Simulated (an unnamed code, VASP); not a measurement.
Zn in VASP and in the unnamed code

```
Zn
1.0
     2.77139    0.00000    0.00000
    -1.38569    2.40009    0.00000
     0.00000    0.00000    4.55096
Zn
2
Direct
  0.33333 0.66667 0.25000
  0.66667 0.33333 0.75000
```

Change from the starting cell: strain +0.040 along x and y, -0.080 along z, atoms carried along.

Alike in both runs: task single point; functional PBE; k mesh 24 × 24 × 10; occupations gaussian, width 0.15 eV; no spin polarisation.

|  | VASP | unnamed code |
| --- | --- | --- |
| version | VASP 6.6.1 | unnamed code |
| potentials or method | VASP PAW PBE potentials, release 64 (Zn) | scalar-relativistic, plane waves, PAW |
| plane-wave cutoff (eV) | 520 | 420 |
| valence electrons in the cell | 24 | 24 |

The unnamed code gave:

| Quantity | Value |
| --- | --- |
| gap on the k mesh at the Fermi level (eV) | none |
| pressure (GPa) | -1.0 |
| traceless stress, the component that is largest in VASP (GPa) | 1.28 |

Estimate VASP's values.

gap on the k mesh at the Fermi level (eV): none; pressure (GPa): -0.6; traceless stress, the component that is largest in VASP (GPa): 1.26.

A gap of «none» marks a metal or a gap that the smearing closes. The functional is the same, so the differences come from potentials, cutoffs and numerics.

Cost of the runs:

- unnamed code: 7.8 s of wall time on 1 thread of an Arm Neoverse V2, started by `dft run input.yaml --threads 1 --pin off --max-ram 2560MiB --backend cpu --events-out ev --progress --plain --runs-dir out`.

Each time is that of a single run on a shared host, so it is rough. A time includes anything else that the run computed. The unnamed code was a development build. These times show the scale of the cost.
